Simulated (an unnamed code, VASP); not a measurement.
**One calculation of Be, two programs**

The input INCAR:

```
PREC     = Accurate       # precision mode
ENCUT    = 600            # plane-wave cutoff, eV
EDIFF    = 1E-7           # SCF threshold, eV
ISMEAR   = 0              # smearing method
SIGMA    = 0.1            # smearing width, eV
LREAL    = False          # projectors in reciprocal space
LASPH    = True           # aspherical terms in the spheres
NELM     = 80             # most SCF steps
ALGO     = Fast           # electronic algorithm
ISIF     = 3              # what is computed and relaxed
LWAVE    = False          # write WAVECAR
LCHARG   = False          # write CHGCAR
GGA      = PE             # functional
IBRION   = 2              # ionic algorithm
NSW      = 100            # ionic steps
EDIFFG   = -0.015         # ionic threshold
```

KPOINTS

```
regular mesh
0
Gamma
  6 6 6
```

File POSCAR:

```
Be
1.0
    0.0058383547      0.0704451564      3.6064413513
    4.4824798604     -0.1166778040      0.0074275061
   -2.3422858727      4.2122277889      0.0738992180
Be
8
Direct
    0.2330827583      0.1772795649      0.3340498387
    0.2263769493      0.1884942424      0.8564155613
    0.2212500822      0.6821890344      0.3555528419
    0.2516874058      0.6302709548      0.7905767670
    0.7780392001      0.3475657351      0.1935953732
    0.7426426676      0.3572986630      0.6847700345
    0.7800419523      0.8226748447      0.1504280610
    0.7668789843      0.7942269609      0.6346115225
```

Input for the unnamed code:

```yaml
crystal:
  lattice:
    - [0.0058383547, 0.0704451564, 3.6064413513]
    - [4.4824798604, -0.116677804, 0.0074275061]
    - [-2.3422858727, 4.2122277889, 0.073899218]
  atoms:
    - { symbol: Be, position: [0.2330827583, 0.1772795649, 0.3340498387] }
    - { symbol: Be, position: [0.2263769493, 0.1884942424, 0.8564155613] }
    - { symbol: Be, position: [0.2212500822, 0.6821890344, 0.3555528419] }
    - { symbol: Be, position: [0.2516874058, 0.6302709548, 0.790576767] }
    - { symbol: Be, position: [0.7780392001, 0.3475657351, 0.1935953732] }
    - { symbol: Be, position: [0.7426426676, 0.357298663, 0.6847700345] }
    - { symbol: Be, position: [0.7800419523, 0.8226748447, 0.150428061] }
    - { symbol: Be, position: [0.7668789843, 0.7942269609, 0.6346115225] }
basis:
  ecutwfc: 420
kpoints:
  mp_grid: { grid: [6, 6, 6] }
hamiltonian:
  xc: pbe
scf:
  occupations: { method: gaussian, width: 0.1 }
output:
  forces: true
  stress: true
  eigenvalues: true
relax:
  adjacent_minimum: "off"
  f_tol: 0.015
  max_steps: 120
  cell: { stress_tol: 0.15 }
```

Change from the starting cell: O type (C2/m, No. 12); cell x4, atoms moved at random (sigma 0.1 Å) and cell strained at random (1.5 %), then relaxed without symmetry.

Alike in both runs: task relaxation of cell and atoms; functional PBE; k mesh 6 × 6 × 6; occupations gaussian, width 0.1 eV; no spin polarisation.

```csv
,VASP,unnamed code
version,VASP 6.6.1,unnamed code
potentials or method,"VASP PAW PBE potentials, release 64 (Be)","scalar-relativistic, plane waves, PAW"
plane-wave cutoff (eV),600,420
valence electrons in the cell,16,16
```

|  | VASP | unnamed code | unnamed code less VASP |
| --- | --- | --- | --- |
| gap on the k mesh at the Fermi level, each at its own relaxed structure (eV) | none | none | - |
| relaxed volume (Å³/atom) | 7.91 | 7.91 | -0.006 |
| relaxed length of the cell vector where the two differ most in proportion (Å) | 3.565 | 3.563 | -0.0013 |

A gap of «none» marks a metal or a gap that the smearing closes.
